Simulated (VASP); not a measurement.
# SiGe6 (Pm-3m) in VASP: single point with PBE

Aim: the single point of SiGe6 with PBE.

Program: VASP 6.6.1. These are calculated values, not measurements. Logs are shortened: lines on timing, memory, paths and dates and some standing lists are left out, and cuts for length are marked.

### 1 The cell of the first run

Symmetry: Pm-3m, No. 221, cubic system. The conventional cell has a = 6.362 Å, b = 6.362 Å, c = 6.362 Å, α = 90.00°, β = 90.00°, γ = 90.00°. Ge (site symmetry 4mm) has 5 Ge at 2.61 to 2.66 Å within 3.4 Å.

The cell was generated, and may not be a known phase.

### 2 Single point, PBE

File INCAR:

```
SYSTEM = SiGe6
PREC = Accurate
ENCUT = 500
EDIFF = 1E-6
ISMEAR = 0
SIGMA = 0.2
LREAL = .FALSE.
LASPH = .TRUE.
NELM = 120
ALGO = Normal
ISIF = 2
LWAVE = .FALSE.
LCHARG = .FALSE.
GGA = PE
NBANDS = 53
GGA_COMPAT = .FALSE.
```

File KPOINTS:

```
regular mesh
0
G
  3 3 3
  0 0 0
```

File POSCAR:

```
SiGe6
1.0
    6.3621795054      0.0000000000      0.0000000000
    0.0000000000      6.3621795054      0.0000000000
    0.0000000000      0.0000000000      6.3621795054
Si Ge
1 6
Direct
    0.0000000000      0.0000000000      0.0000000000
    0.2047385892      0.5000000000      0.5000000000
    0.5000000000      0.2047385892      0.5000000000
    0.7952614108      0.5000000000      0.5000000000
    0.5000000000      0.7952614108      0.5000000000
    0.5000000000      0.5000000000      0.2047385892
    0.5000000000      0.5000000000      0.7952614108
```

Potentials or basis: VASP PAW PBE potentials, release 64 (Si, Ge_d).

Command:

```sh
cat potpaw_PBE.64/Si/POTCAR potpaw_PBE.64/Ge_d/POTCAR > POTCAR
mpirun -np 1 vasp_std > vasp.out
```

OUTCAR:

```text
SYSTEM = SiGe6
   PREC = Accurate
   ENCUT = 500
   EDIFF = 1E-6
   ISMEAR = 0
   LREAL = .FALSE.
   LASPH = .TRUE.
   NELM = 120
   ISIF = 2
   GGA = PE

 ion  position               nearest neighbor table
   1  0.000  0.000  0.000-
   2  0.205  0.500  0.500-   4 2.61   3 2.66   5 2.66   6 2.66   7 2.66
   3  0.500  0.205  0.500-   5 2.61   4 2.66   2 2.66   6 2.66   7 2.66
   4  0.795  0.500  0.500-   2 2.61   3 2.66   5 2.66   6 2.66   7 2.66
   5  0.500  0.795  0.500-   3 2.61   2 2.66   4 2.66   6 2.66   7 2.66
   6  0.500  0.500  0.205-   7 2.61   3 2.66   4 2.66   5 2.66   2 2.66
   7  0.500  0.500  0.795-   6 2.61   3 2.66   4 2.66   5 2.66   2 2.66

  LATTYP: Found a simple cubic cell.
 ALAT       =     6.3621795054

  Lattice vectors:

 A1 = (   6.3621795054,   0.0000000000,   0.0000000000)
 A2 = (   0.0000000000,   6.3621795054,   0.0000000000)
 A3 = (   0.0000000000,   0.0000000000,   6.3621795054)

Analysis of symmetry for initial positions (statically):
=====================================================================
 Subroutine PRICEL returns:
 Original cell was already a primitive cell.

 Routine SETGRP: Setting up the symmetry group for a
 simple cubic supercell.

 Subroutine GETGRP returns: Found 48 space group operations
 (whereof 48 operations were pure point group operations)
 out of a pool of 48 trial point group operations.

The static configuration has the point symmetry O_h .

Analysis of symmetry for dynamics (positions and initial velocities):
=====================================================================
 Subroutine PRICEL returns:
 Original cell was already a primitive cell.

 Routine SETGRP: Setting up the symmetry group for a
 simple cubic supercell.

 Subroutine GETGRP returns: Found 48 space group operations
 (whereof 48 operations were pure point group operations)
 out of a pool of 48 trial point group operations.

The dynamic configuration has the point symmetry O_h .

 Subroutine INISYM returns: Found 48 space group operations
 (whereof 48 operations are pure point group operations),
 and found     1 'primitive' translations

----------------------------------------------------------------------------------------

                                     Primitive cell

  volume of cell :     257.5240

  direct lattice vectors                    reciprocal lattice vectors
     6.362179505  0.000000000  0.000000000     0.157178841  0.000000000  0.000000000
     0.000000000  6.362179505  0.000000000     0.000000000  0.157178841  0.000000000
     0.000000000  0.000000000  6.362179505     0.000000000  0.000000000  0.157178841

  length of vectors
     6.362179505  6.362179505  6.362179505     0.157178841  0.157178841  0.157178841

  position of ions in fractional coordinates (direct lattice)
     0.000000000  0.000000000  0.000000000
     0.204738589  0.500000000  0.500000000
     0.500000000  0.204738589  0.500000000
     0.795261411  0.500000000  0.500000000
     0.500000000  0.795261411  0.500000000
     0.500000000  0.500000000  0.204738589
     0.500000000  0.500000000  0.795261411

  ion indices of the primitive-cell ions
   primitive index   ion index
                 1           1
                 2           2
                 3           3
                 4           4
                 5           5
                 6           6
                 7           7

----------------------------------------------------------------------------------------

 KPOINTS: regular mesh

Automatic generation of k-mesh.
 Grid dimensions read from file:
 generate k-points for:    3    3    3

 Generating k-lattice:

  Cartesian coordinates                     Fractional coordinates (reciprocal lattice)
     0.052392947  0.000000000  0.000000000     0.333333333  0.000000000  0.000000000
     0.000000000  0.052392947  0.000000000     0.000000000  0.333333333  0.000000000
     0.000000000  0.000000000  0.052392947     0.000000000  0.000000000  0.333333333

  Length of vectors
     0.052392947  0.052392947  0.052392947

  Shift w.r.t. Gamma in fractional coordinates (k-lattice)
     0.000000000  0.000000000  0.000000000

 Subroutine IBZKPT returns following result:
 ===========================================

 Found      4 irreducible k-points:

 Following reciprocal coordinates:
            Coordinates               Weight
  0.000000  0.000000  0.000000      1.000000
  0.333333  0.000000  0.000000      6.000000
  0.333333  0.333333  0.000000     12.000000
  0.333333  0.333333  0.333333      8.000000
   k-points           NKPTS =      4   k-points in BZ     NKDIM =      4   number of bands    NBANDS=     53
   number of dos      NEDOS =    301   number of ions     NIONS =      7
   total plane-waves  NPLWV = 110592
   dimension x,y,z NGX =    48 NGY =   48 NGZ =   48
   dimension x,y,z NGXF=    96 NGYF=   96 NGZF=   96
   ions per type =               1   6
   NGX,Y,Z   is equivalent  to a cutoff of  12.54, 12.54, 12.54 a.u.
   NGXF,Y,Z  is equivalent  to a cutoff of  25.09, 25.09, 25.09 a.u.
 SYSTEM =  SiGe6
   PREC   = accura    normal or accurate (medium, high low for compatibility)
   ISTART =      0    job   : 0-new  1-cont  2-samecut
   ICHARG =      2    charge: 1-file 2-atom 10-const
   ISPIN  =      1    spin polarized calculation?
   LNONCOLLINEAR =      F non collinear calculations
   LSORBIT =      F    spin-orbit coupling
   LASPH  =      T    aspherical Exc in radial PAW
   ENCUT  =  500.0 eV  36.75 Ry    6.06 a.u.  11.60 11.60 11.60*2*pi/ulx,y,z
   NELM   =    120;   NELMIN=  2; NELMDL= -5     # of ELM steps
   EDIFF  = 0.1E-05   stopping-criterion for ELM
   LREAL  =      F    real-space projection
   EDIFFG = 0.1E-04   stopping-criterion for IOM
   NSW    =      0    number of steps for IOM
   IBRION =     -1    ionic relax: 0-MD 1-quasi-New 2-CG
   NFREE  =      0    steps in history (QN), initial steepest desc. (CG)
   ISIF   =      2    stress and relaxation
   ISYM   =      2    0-nonsym 1-usesym 2-fastsym
   POTIM  = 0.5000    time-step for ionic-motion
   TEBEG  =    0.0;   TEEND  =   0.0 temperature during run
   PSTRESS=    0.0 pullay stress
   NELECT =      88.0000    total number of electrons
   NUPDOWN=      -1.0000    fix difference up-down
   EMIN   =  10.00;   EMAX   =-10.00  energy-range for DOS
   EFERMI =   0.00;   METHOD = LEGACY
   ISMEAR =     0;   SIGMA  =   0.20  broadening in eV -4-tet -1-fermi 0-gaus
   EFERMI_NEDOS =   21; number of points for ismear=-14 and -15
   IALGO  =     38    algorithm
   IMIX   =      4    mixing-type and parameters
     AMIX     =   0.40;   BMIX     =  1.00
     AMIX_MAG =   1.60;   BMIX_MAG =  1.00
  volume/ion in A,a.u.               =      36.79       248.27
  Fermi-wavevector in a.u.,A,eV,Ry     =   1.144537  2.162861 17.823152  1.309965
  Thomas-Fermi vector in A             =   2.281229
   LORBIT       =      0    0 simple, 1 ext, 2 COOP (PROOUT), +10 PAW based schemes
   GGA     = PE    functional components
   LHFCALC =     F    Hartree Fock is set to
   AEXX    =    0.0000 exact exchange contribution
   IVDW    =     0    specifies the selected vdW correction
   LEPSILON=     F    determine dielectric tensor
   LRPA    =     F    only Hartree local field effects (RPA)
 non-spin polarized calculation
 Gauss-broadening in eV      SIGMA  =   0.20
  energy-cutoff  :      500.00
  volume of cell :      257.52
 maximum number of plane-waves:      6619
 NGX is ok and might be reduce to    48

 number of electron      87.9999986 magnetization

 Free energy of the ion-electron system (eV)
  ---------------------------------------------------
  ext. energy  EPLUGINS =         0.00000000
  ---------------------------------------------------
  free energy    TOTEN  =       -25.08612112 eV

  energy without entropy =      -24.87385380  energy(sigma->0) =      -24.97998746

 E-fermi :   1.6436     XC(G=0):  -7.5803

 val. band max:        1.6115345428   @ k =   0.3333   0.0000   0.0000
 cond. band min:       1.6977204626   @ k =   0.3333   0.0000   0.0000
 fundamental gap:      0.0861859198
 Fermi energy:         1.6435841658

 k-point     1 :       0.0000    0.0000    0.0000
  band No.  band energies     occupation
      1     -23.3653      2.00000
      2     -23.2789      2.00000
      3     -23.2789      2.00000
      4     -23.2789      2.00000
      5     -23.2686      2.00000
      6     -23.2686      2.00000
[... 45 lines left out ...]
     52       4.9970      0.00000
     53       5.5491      0.00000

 k-point     2 :       0.3333    0.0000    0.0000
  band No.  band energies     occupation
      1     -23.3484      2.00000
      2     -23.3005      2.00000
      3     -23.3005      2.00000
      4     -23.2902      2.00000
      5     -23.2783      2.00000
      6     -23.2636      2.00000
[... 45 lines left out ...]
     52       5.0583      0.00000
     53       5.7910      0.00000

 k-point     3 :       0.3333    0.3333    0.0000
  band No.  band energies     occupation
      1     -23.3312      2.00000
      2     -23.3170      2.00000
      3     -23.3006      2.00000
      4     -23.2995      2.00000
      5     -23.2873      2.00000
      6     -23.2758      2.00000
[... 45 lines left out ...]
     52       4.3383      0.00000
     53       5.7333      0.00000

 k-point     4 :       0.3333    0.3333    0.3333
  band No.  band energies     occupation
      1     -23.3213      2.00000
      2     -23.3169      2.00000
      3     -23.3169      2.00000
      4     -23.3093      2.00000
      5     -23.2779      2.00000
      6     -23.2779      2.00000
[... 45 lines left out ...]
     52       4.3022      0.00000
     53       5.0877      0.00000

------------------------ aborting loop because EDIFF is reached ----------------------------------------

  FORCE on cell =-STRESS in cart. coord.  units (eV):
  Direction    XX          YY          ZZ          XY          YZ          ZX
  --------------------------------------------------------------------------------------
  -------------------------------------------------------------------------------------
  Total        0.7644998      0.7644998      0.7644998      0.0000000      0.0000000      0.0000000
  in kB        4.7563105      4.7563105      4.7563105      0.0000000      0.0000000      0.0000000
  external PRESSURE =       4.7563105 kB  Pullay stress =       0.0000000 kB

 VOLUME and BASIS-vectors are now :
 -----------------------------------------------------------------------------
  energy-cutoff  :      500.00
  volume of cell :      257.52
      direct lattice vectors                 reciprocal lattice vectors
     6.362179505  0.000000000  0.000000000     0.157178841  0.000000000  0.000000000
     0.000000000  6.362179505  0.000000000     0.000000000  0.157178841  0.000000000
     0.000000000  0.000000000  6.362179505     0.000000000  0.000000000  0.157178841

 POSITION                                       TOTAL-FORCE (eV/Angst)
 -----------------------------------------------------------------------------------
      0.00000      0.00000      0.00000         0.000000     -0.000000      0.000000
      1.30258      3.18109      3.18109        -0.086287     -0.000000      0.000000
      3.18109      1.30258      3.18109         0.000000     -0.086287      0.000000
      5.05960      3.18109      3.18109         0.086287     -0.000000     -0.000000
      3.18109      5.05960      3.18109         0.000000      0.086287     -0.000000
      3.18109      3.18109      1.30258         0.000000     -0.000000     -0.086287
      3.18109      3.18109      5.05960         0.000000     -0.000000      0.086287
 -----------------------------------------------------------------------------------
    total drift:                                0.000000      0.000000     -0.000000

  FREE ENERGIE OF THE ION-ELECTRON SYSTEM (eV)
  ---------------------------------------------------
  free  energy   TOTEN  =       -25.0861211164 eV

  energy  without entropy=      -24.8738538005  energy(sigma->0) =      -24.97998746
```

It took 91 s on 1 thread of Intel Xeon (Emerald Rapids), shared host; peak memory 0.32 GiB.

What came out:

- Free energy: -25.0861 eV
- Pressure: 0.5 GPa
- Largest force: 0.086 eV/Å
- Band gap on the k mesh: zero (filled and empty bands touch)

Forces on the atoms (eV/Å):
```
Si   0.000  0.000  0.000
Ge  -0.086  0.000  0.000
Ge   0.000 -0.086  0.000
Ge   0.086  0.000  0.000
Ge   0.000  0.086  0.000
Ge   0.000  0.000 -0.086
Ge   0.000  0.000  0.086
```

Caveat: semilocal functionals underestimate gaps, and a narrow one can read as zero.

The gap in the log of VASP goes by the Fermi energy; the results here count the filled bands.